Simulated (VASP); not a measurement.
# Al in VASP: single point with LDA

Aim: the single point of Al with LDA.

All numbers are computed with VASP 6.6.1; they aren't measurements. Logs are shortened: lines on timing, memory, paths and dates and some standing lists are left out, and cuts for length are marked.

### Step 1. The cell of the first run

The cell holds a slab with vacuum, 8 atoms: a = 2.814 Å, b = 2.814 Å, c = 31.738 Å, α = 90.00°, β = 90.00°, γ = 120.00°.

### Step 2. Single point, LDA

INCAR

```
PREC = Accurate
ENCUT = 400
EDIFF = 1E-6
ISMEAR = 0
SIGMA = 0.1
LREAL = False
LASPH = True
NELM = 120
ALGO = Normal
ISIF = 2
LWAVE = False
LCHARG = False
LDIPOL = True
IDIPOL = 3
DIPOL = 0.5 0.5 0.381
NBANDS = 22
GGA_COMPAT = False
NELMDL = -8
```

KPOINTS

```
regular mesh
0
Gamma
  12 12 1
```

POSCAR

```
Al
1.0
    2.8143536329      0.0000000000      0.0000000000
   -1.4071768165      2.4373017414      0.0000000000
    0.0000000000      0.0000000000     31.7377649906
Al
8
Direct
    0.3333333333      0.6666666667      0.1260328193
    0.0000000000      0.0000000000      0.1988768783
    0.6666666667      0.3333333333      0.2717209373
    0.0000000000      0.0000000000      0.3445649962
    0.3333333333      0.6666666667      0.4167133939
    0.0000000000      0.0000000000      0.4899430426
    0.6666666667      0.3333333333      0.5631201551
    0.0000000000      0.0000000000      0.6376556445
```

Potentials or basis: VASP PAW LDA potentials, release 64 (Al).

The run is started by

```console
$ cat potpaw_LDA.64/Al/POTCAR > POTCAR
$ mpirun -np 1 vasp_std > vasp.out
```

OUTCAR:

```text
PREC = Accurate
   ENCUT = 400
   EDIFF = 1E-6
   ISMEAR = 0
   LREAL = False
   LASPH = True
   NELM = 120
   ISIF = 2
   NELMDL = -8

 ion  position               nearest neighbor table
   1  0.333  0.667  0.126-   2 2.83   2 2.83   2 2.83
   2  0.000  0.000  0.199-   1 2.83   3 2.83   1 2.83   3 2.83   1 2.83   3 2.83
   3  0.667  0.333  0.272-   4 2.83   4 2.83   4 2.83   2 2.83   2 2.83   2 2.83
   4  0.000  0.000  0.345-   5 2.81   5 2.81   5 2.81   3 2.83   3 2.83   3 2.83
   5  0.333  0.667  0.417-   4 2.81   4 2.81   4 2.81   6 2.84   6 2.84   6 2.84
   6  0.000  0.000  0.490-   7 2.83   7 2.83   7 2.83   5 2.84   5 2.84   5 2.84
   7  0.667  0.333  0.563-   6 2.83   6 2.83   6 2.83   8 2.87   8 2.87   8 2.87
   8  0.000  0.000  0.638-   7 2.87   7 2.87   7 2.87

  LATTYP: Found a hexagonal cell.
 ALAT       =     2.8143536329
 C/A-ratio  =    11.2771062668

  Lattice vectors:

 A1 = (   2.8143536329,   0.0000000000,   0.0000000000)
 A2 = (  -1.4071768165,   2.4373017414,   0.0000000000)
 A3 = (   0.0000000000,   0.0000000000,  31.7377649906)

Analysis of symmetry for initial positions (statically):
=====================================================================
 Subroutine PRICEL returns:
 Original cell was already a primitive cell.

 Routine SETGRP: Setting up the symmetry group for a
 hexagonal supercell.

 Subroutine GETGRP returns: Found  6 space group operations
 (whereof  6 operations were pure point group operations)
 out of a pool of 24 trial point group operations.

The static configuration has the point symmetry C_3v.

Analysis of symmetry for dynamics (positions and initial velocities):
=====================================================================
 Subroutine PRICEL returns:
 Original cell was already a primitive cell.

 Routine SETGRP: Setting up the symmetry group for a
 hexagonal supercell.

 Subroutine GETGRP returns: Found  6 space group operations
 (whereof  6 operations were pure point group operations)
 out of a pool of 24 trial point group operations.

The dynamic configuration has the point symmetry C_3v.

 Subroutine INISYM returns: Found  6 space group operations
 (whereof  6 operations are pure point group operations),
 and found     1 'primitive' translations

----------------------------------------------------------------------------------------

                                     Primitive cell

  volume of cell :     217.7029

  direct lattice vectors                    reciprocal lattice vectors
     2.814353633  0.000000000  0.000000000     0.355321374  0.205144891  0.000000000
    -1.407176817  2.437301741  0.000000000     0.000000000  0.410289782  0.000000000
     0.000000000  0.000000000 31.737764991     0.000000000  0.000000000  0.031508205

  length of vectors
     2.814353633  2.814353633 31.737764991     0.410289782  0.410289782  0.031508205

  position of ions in fractional coordinates (direct lattice)
     0.333333333  0.666666667  0.126032819
     0.000000000  0.000000000  0.198876878
     0.666666667  0.333333333  0.271720937
     0.000000000  0.000000000  0.344564996
     0.333333333  0.666666667  0.416713394
     0.000000000  0.000000000  0.489943043
     0.666666667  0.333333333  0.563120155
     0.000000000  0.000000000  0.637655645

  ion indices of the primitive-cell ions
   primitive index   ion index
                 1           1
                 2           2
                 3           3
                 4           4
                 5           5
                 6           6
                 7           7
                 8           8

----------------------------------------------------------------------------------------

 KPOINTS: regular mesh

Automatic generation of k-mesh.
 Grid dimensions read from file:
 generate k-points for:   12   12    1

 Generating k-lattice:

  Cartesian coordinates                     Fractional coordinates (reciprocal lattice)
     0.029610115  0.017095408  0.000000000     0.083333333  0.000000000  0.000000000
     0.000000000  0.034190815  0.000000000     0.000000000  0.083333333  0.000000000
     0.000000000  0.000000000  0.031508205     0.000000000  0.000000000  1.000000000

  Length of vectors
     0.034190815  0.034190815  0.031508205

  Shift w.r.t. Gamma in fractional coordinates (k-lattice)
     0.000000000  0.000000000  0.000000000

 Subroutine IBZKPT returns following result:
 ===========================================

 Found     19 irreducible k-points:

 Following reciprocal coordinates:
            Coordinates               Weight
  0.000000  0.000000  0.000000      1.000000
  0.083333  0.000000  0.000000      6.000000
  0.166667  0.000000  0.000000      6.000000
  0.250000  0.000000  0.000000      6.000000
  0.333333  0.000000  0.000000      6.000000
  0.416667  0.000000  0.000000      6.000000
[... 11 lines left out ...]
  0.333333  0.250000  0.000000     12.000000
  0.333333  0.333333  0.000000      2.000000
   k-points           NKPTS =     19   k-points in BZ     NKDIM =     19   number of bands    NBANDS=     22
   number of dos      NEDOS =    301   number of ions     NIONS =      8
   total plane-waves  NPLWV =  68040
   dimension x,y,z NGX =    18 NGY =   18 NGZ =  210
   dimension x,y,z NGXF=    36 NGYF=   36 NGZF=  420
   ions per type =               8
   NGX,Y,Z   is equivalent  to a cutoff of  10.63, 10.63, 11.00 a.u.
   NGXF,Y,Z  is equivalent  to a cutoff of  21.27, 21.27, 22.00 a.u.
 SYSTEM =  unknown system
   PREC   = accura    normal or accurate (medium, high low for compatibility)
   ISTART =      0    job   : 0-new  1-cont  2-samecut
   ICHARG =      2    charge: 1-file 2-atom 10-const
   ISPIN  =      1    spin polarized calculation?
   LNONCOLLINEAR =      F non collinear calculations
   LSORBIT =      F    spin-orbit coupling
   LASPH  =      T    aspherical Exc in radial PAW
   ENCUT  =  400.0 eV  29.40 Ry    5.42 a.u.   4.59  4.59 51.76*2*pi/ulx,y,z
   NELM   =    120;   NELMIN=  2; NELMDL= -8     # of ELM steps
   EDIFF  = 0.1E-05   stopping-criterion for ELM
   LREAL  =      F    real-space projection
   EDIFFG = 0.1E-04   stopping-criterion for IOM
   NSW    =      0    number of steps for IOM
   IBRION =     -1    ionic relax: 0-MD 1-quasi-New 2-CG
   NFREE  =      0    steps in history (QN), initial steepest desc. (CG)
   ISIF   =      2    stress and relaxation
   ISYM   =      2    0-nonsym 1-usesym 2-fastsym
   POTIM  = 0.5000    time-step for ionic-motion
   TEBEG  =    0.0;   TEEND  =   0.0 temperature during run
   PSTRESS=    0.0 pullay stress
   NELECT =      24.0000    total number of electrons
   NUPDOWN=      -1.0000    fix difference up-down
   EMIN   =  10.00;   EMAX   =-10.00  energy-range for DOS
   EFERMI =   0.00;   METHOD = LEGACY
   ISMEAR =     0;   SIGMA  =   0.10  broadening in eV -4-tet -1-fermi 0-gaus
   EFERMI_NEDOS =   21; number of points for ismear=-14 and -15
   IALGO  =     38    algorithm
   IMIX   =      4    mixing-type and parameters
     AMIX     =   0.40;   BMIX     =  1.00
     AMIX_MAG =   1.60;   BMIX_MAG =  1.00
  volume/ion in A,a.u.               =      27.21       183.64
  Fermi-wavevector in a.u.,A,eV,Ry     =   0.784977  1.483392  8.383767  0.616189
  Thomas-Fermi vector in A             =   1.889220
   LORBIT       =      0    0 simple, 1 ext, 2 COOP (PROOUT), +10 PAW based schemes
   GGA     = CA    functional components
   LHFCALC =     F    Hartree Fock is set to
   AEXX    =    0.0000 exact exchange contribution
   IVDW    =     0    specifies the selected vdW correction
   LEPSILON=     F    determine dielectric tensor
   LRPA    =     F    only Hartree local field effects (RPA)
 non-spin polarized calculation
 Gauss-broadening in eV      SIGMA  =   0.10
  energy-cutoff  :      400.00
  volume of cell :      217.70
 maximum number of plane-waves:      4010
   NGX =  9   NGY =  9   NGZ =103

 dipolmoment           0.000000      0.000000      0.001040 electrons x Angstroem

 number of electron      23.9999999 magnetization

 dipolmoment           0.000000      0.000000     -0.001465 electrons x Angstroem

 Free energy of the ion-electron system (eV)
  ---------------------------------------------------
  ext. energy  EPLUGINS =         0.00000000
  ---------------------------------------------------
  free energy    TOTEN  =       -32.63135404 eV

  energy without entropy =      -32.62146004  energy(sigma->0) =      -32.62640704

 E-fermi :   2.9811     XC(G=0):  -6.7389

 val. band max:        2.9004673921   @ k =   0.1667   0.0000   0.0000
 cond. band min:       3.0460123744   @ k =   0.2500   0.2500   0.0000
 fundamental gap:      0.1455449823
 Fermi energy:         2.9810833240

 k-point     1 :       0.0000    0.0000    0.0000
  band No.  band energies     occupation
      1      -8.2006      2.00000
      2      -7.8890      2.00000
      3      -7.4164      2.00000
      4      -6.7312      2.00000
      5      -5.9086      2.00000
      6      -4.8924      2.00000
[... 14 lines left out ...]
     21      12.4390      0.00000
     22      14.1174      0.00000

 k-point     2 :       0.0833    0.0000    0.0000
  band No.  band energies     occupation
      1      -8.0282      2.00000
      2      -7.7169      2.00000
      3      -7.2449      2.00000
      4      -6.5604      2.00000
      5      -5.7387      2.00000
      6      -4.7235      2.00000
[... 14 lines left out ...]
     21      11.7050      0.00000
     22      12.0618      0.00000
[... 398 lines left out ...]
     21       5.0674      0.00000
     22       5.3483      0.00000

 k-point    19 :       0.3333    0.3333    0.0000
  band No.  band energies     occupation
      1      -0.2752      2.00000
      2      -0.1429      2.00000
      3      -0.1419      2.00000
      4       0.0035      2.00000
      5       0.1312      2.00000
      6       0.1538      2.00000
[... 14 lines left out ...]
     21       4.6265      0.00000
     22       5.6024      0.00000

------------------------ aborting loop because EDIFF is reached ----------------------------------------

 vacuum level on the upper side and lower side of the slab       (xc-potential included)        -0.159        -0.121

  FORCE on cell =-STRESS in cart. coord.  units (eV):
  Direction    XX          YY          ZZ          XY          YZ          ZX
  --------------------------------------------------------------------------------------
  -------------------------------------------------------------------------------------
  Total       -1.4348536     -1.4348536      0.2759303      0.0000000     -0.0000000      0.0000000
  in kB      -10.5597558    -10.5597558      2.0306995      0.0000000     -0.0000000      0.0000000
  external PRESSURE =      -6.3629373 kB  Pullay stress =       0.0000000 kB

 VOLUME and BASIS-vectors are now :
 -----------------------------------------------------------------------------
  energy-cutoff  :      400.00
  volume of cell :      217.70
      direct lattice vectors                 reciprocal lattice vectors
     2.814353633  0.000000000  0.000000000     0.355321374  0.205144891  0.000000000
    -1.407176817  2.437301741  0.000000000     0.000000000  0.410289782  0.000000000
     0.000000000  0.000000000 31.737764991     0.000000000  0.000000000  0.031508205

 POSITION                                       TOTAL-FORCE (eV/Angst)
 -----------------------------------------------------------------------------------
     -0.00000      1.62487      4.00000        -0.000000      0.000000     -0.050222
      0.00000      0.00000      6.31191        -0.000000      0.000000      0.018902
      1.40718      0.81243      8.62382        -0.000000      0.000000      0.014639
      0.00000      0.00000     10.93572        -0.000000      0.000000     -0.000759
     -0.00000      1.62487     13.22555        -0.000000      0.000000      0.017964
      0.00000      0.00000     15.54970        -0.000000      0.000000     -0.014782
      1.40718      0.81243     17.87218         0.000000     -0.000000      0.019207
      0.00000      0.00000     20.23776         0.000000      0.000000     -0.004949
 -----------------------------------------------------------------------------------
    total drift:                                0.000000     -0.000000     -0.000042

  FREE ENERGIE OF THE ION-ELECTRON SYSTEM (eV)
  ---------------------------------------------------
  free  energy   TOTEN  =       -32.6313540368 eV

  energy  without entropy=      -32.6214600410  energy(sigma->0) =      -32.62640704

 vacuum level on the upper side and lower side of the slab         7.178         7.216
```

Run time: 3.4 min. Hardware: 1 thread of Intel Xeon (Emerald Rapids), shared host; peak memory 0.21 GiB.

Results:

| Item | Value |
| --- | --- |
| Free energy | -32.6314 eV |
| Largest force | 0.050 eV/Å |
| Band gap on the k mesh | zero (bands 12 and 13 overlap by 3.26 eV) |

Forces in eV/Å, atoms in the order of the input:
```
Al   0.000  0.000 -0.050
Al   0.000  0.000  0.019
Al   0.000  0.000  0.015
Al   0.000  0.000 -0.001
Al   0.000  0.000  0.018
Al   0.000  0.000 -0.015
Al   0.000  0.000  0.019
Al   0.000  0.000 -0.005
```

Levels at points of the mesh, in eV from the Fermi level:
```
           k point  band 7  band 8  band 9  band 10  band 11  band 12  band 13  band 14  band 15  band 16
(0.00, 0.00, 0.00)   -6.70   -5.32   -3.99    -2.35    -0.71     0.95     2.48     3.65     4.17     5.24
(0.50, 0.00, 0.00)   -3.80   -3.72   -2.85    -2.77    -2.06    -1.71    -0.75    -0.58     0.59     0.75
```

The gap in the log of VASP goes by the Fermi energy; the results here count the filled bands.